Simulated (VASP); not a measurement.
Input of a VASP 6.6.1 run:

The input INCAR:

```
PREC = Accurate
ENCUT = 520
EDIFF = 1E-6
ISMEAR = 0
SIGMA = 0.1
LREAL = False
LASPH = True
NELM = 80
ALGO = Normal
ISIF = 2
LWAVE = False
LCHARG = False
GGA = PS
NBANDS = 31
```

KPOINTS

```
regular mesh
0
Gamma
  12 12 6
```

POSCAR

```
Zn2CdN2
1.0
    3.4141943272      0.0000000000      0.0000000000
   -1.7070971636      2.9567790208      0.0000000000
    0.0000000000      0.0000000000      5.9544858149
Zn Cd N
2 1 2
Direct
    0.6666666667      0.3333333333      0.1477153707
    0.3333333333      0.6666666667      0.8522846293
    0.0000000000      0.0000000000      0.5000000000
    0.6666666667      0.3333333333      0.7647637373
    0.3333333333      0.6666666667      0.2352362627
```

Potentials or basis: VASP PAW PBE potentials, release 64 (Zn, Cd, N).

The run is started by

```sh
$ cat potpaw_PBE.64/Zn/POTCAR potpaw_PBE.64/Cd/POTCAR potpaw_PBE.64/N/POTCAR > POTCAR
$ mpirun -np 1 vasp_std > vasp.out
```

(1) What does it give for the band gap on the k mesh?

(2) What does it give for the largest force?

(3) Predict the pressure.

Results:

(1) zero (bands 23 and 24 overlap by 0.28 eV).

(2) 0.012 eV/Å.

(3) 1.0 GPa.

Caveat: semilocal functionals underestimate gaps, and a narrow one can read as zero; the PAW data sets were made with another functional, which shifts forces and pressure a little.

Run time: the PBEsol single point behind this (5 atoms in its input) took 1.9 min of wall time on one MPI rank of AMD EPYC 9R45 (Zen 5). The host was shared with other jobs.
